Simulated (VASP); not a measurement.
Input of a VASP 6.6.1 run:

File INCAR:

```
SYSTEM = MoS2
PREC = Accurate ; ENCUT = 400
EDIFF = 1E-6 ; ISMEAR = -1
SIGMA = 0.02 ; LREAL = .FALSE.
LASPH = .TRUE. ; NELM = 120
ALGO = Normal ; ISIF = 2
LWAVE = .FALSE. ; LCHARG = .TRUE.
GGA = PS ; LELF = .TRUE.
LVHAR = .TRUE. ; NBANDS = 20
GGA_COMPAT = .FALSE.
```

KPOINTS

```
regular mesh
0
G
  6 6 6
  0 0 0
```

The input POSCAR:

```
MoS2
1.0
    1.5965300421      0.9217570496      6.0772315024
   -1.5965300421      0.9217570496      6.0772315024
    0.0000000000     -1.8435140992      6.0772315024
Mo S
1 2
Direct
    0.0006988216     -0.0004568096     -0.0016316250
    0.2596926430      0.2446957439      0.2447301876
    0.7390177045      0.7855417273      0.7322262435
```

Potentials or basis: VASP PAW PBE potentials, release 64 (Mo_sv, S).

Command:

```bash
$ cat potpaw_PBE.64/Mo_sv/POTCAR potpaw_PBE.64/S/POTCAR > POTCAR
$ mpirun -np 1 vasp_std > vasp.out
```

Predict the largest force.

0.684 eV/Å.

What does it give for the pressure?

-0.5 GPa.

Predict the band gap on the k mesh.

zero (bands 13 and 14 overlap by 0.70 eV).

Forces on the atoms (eV/Å):
```
Mo  -0.137  0.241  0.545
S   -0.331  0.036 -0.597
S    0.468 -0.277  0.053
```

Caveat: the k points lie up to 0.38 Å⁻¹ apart, too coarse for converged energies and pressures of a metal; the atoms stand as in a frame of molecular dynamics; the PAW data sets were made with another functional, which shifts forces and pressure a little.

Time and hardware: the PBEsol single point behind this (3 atoms in its input) needed 4.1 min of wall time on one MPI rank of Intel Xeon 8481C. The host was shared with other jobs.
